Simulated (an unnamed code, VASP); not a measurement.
**One calculation of AlO5, two programs**

```
Al O
1.0
     4.40940    0.00000    0.00000
    -2.20470    3.81865    0.00000
     0.00000    0.00000    3.58769
Al O
1 5
Direct
  0.00000 0.00000 0.00000
  0.33333 0.66667 0.00000
  0.66667 0.33333 0.00000
  0.50000 0.00000 0.50000
  0.50000 0.50000 0.50000
  0.00000 0.50000 0.50000
```

Change from the starting cell: species swapped into the LaPt5 type (P6/mmm, No. 191).

Alike in both runs: task relaxation of cell and atoms; functional PBE; k mesh 6 × 6 × 6; occupations gaussian, width 0.1 eV; no spin polarisation.

```csv
,VASP,unnamed code
version,VASP 6.6.1,unnamed code
potentials or method,"VASP PAW PBE potentials, release 64 (Al, O_h), cutoff 910 eV","scalar-relativistic, plane waves, PAW"
valence electrons in the cell,33,33
```

|  | VASP | unnamed code | unnamed code less VASP |
| --- | --- | --- | --- |
| gap on the k mesh at the Fermi level, each at its own relaxed structure (eV) | none | none | - |
| relaxed volume (Å³/atom) | 8.55 | 11.70 | +3.147 |
| relaxed cell length with the largest relative difference (Å) | 4.618 | 6.377 | +1.7592 |

A gap of «none» marks a metal or a gap that the smearing closes. One of these differences is far larger than is usual between the two programs; its cause wasn't traced.

Noted on VASP's run: the cutoff is short for stress, so the pressure is rough; the volume moved by over 15 %.

Cost of the runs:

- unnamed code: 266 s of wall time on 1 thread of an Intel Xeon at 2.5 GHz (Skylake/Cascade Lake), started by `dft run input.yaml --threads 1 --pin off --max-ram 2560MiB --backend cpu --events-out ev --progress --plain --runs-dir out`.

Each run was timed once on a shared host, so it is rough. The unnamed code's time covers its whole relaxation, of 27 steps. The unnamed code was a development build.
